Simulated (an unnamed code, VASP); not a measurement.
**One calculation of Zr2BAs3, two programs**

```
Zr B As
1.0
     3.39947    0.00000    0.00000
    -1.69974    2.94403    0.00000
     0.00000    0.00000   11.00246
Zr B As
2 1 3
Direct
  0.33333 0.66667 0.14873
  0.33333 0.66667 0.81005
  0.00000 0.00000 0.30236
  0.00000 0.00000 0.97467
  0.33333 0.66667 0.38907
  0.66667 0.33333 0.63542
```

Alike in both runs: task relaxation of cell and atoms; functional PBE; dispersion D3(BJ); k mesh 12 × 12 × 4; occupations gaussian, width 0.1 eV; no spin polarisation.

|  | VASP | unnamed code |
| --- | --- | --- |
| version | VASP 6.6.1 | unnamed code |
| potentials or method | VASP PAW PBE potentials, release 64 (Zr_sv, B, As) | scalar-relativistic, plane waves, PAW |
| plane-wave cutoff (eV) | 600 | 420 |
| valence electrons in the cell | 42 | 72 |

```tsv
	VASP	unnamed code	unnamed code less VASP
gap on the k mesh at the Fermi level, each at its own relaxed structure (eV)	none	none	-
relaxed volume (Å³/atom)	18.36	18.36	+0.001
relaxed length of the cell vector where the two differ most in proportion (Å)	11.059	11.072	+0.0126
```

A gap of «none» marks a metal or a gap that the smearing closes. VASP's potentials hold 42 valence electrons a cell and the unnamed code's 72, so a difference there can come from the potentials and not from the codes.

Time and hardware:

- unnamed code: 5.4 min of wall time on 1 thread of an Arm Neoverse N1, started by `dft run input.yaml --threads 1 --pin off --max-ram 2560MiB --backend cpu --events-out ev --progress --plain --runs-dir out`.

Each run was timed once on a host shared with other jobs, which can slow it. The unnamed code's time covers its whole relaxation, of 5 steps. The unnamed code was a development build.
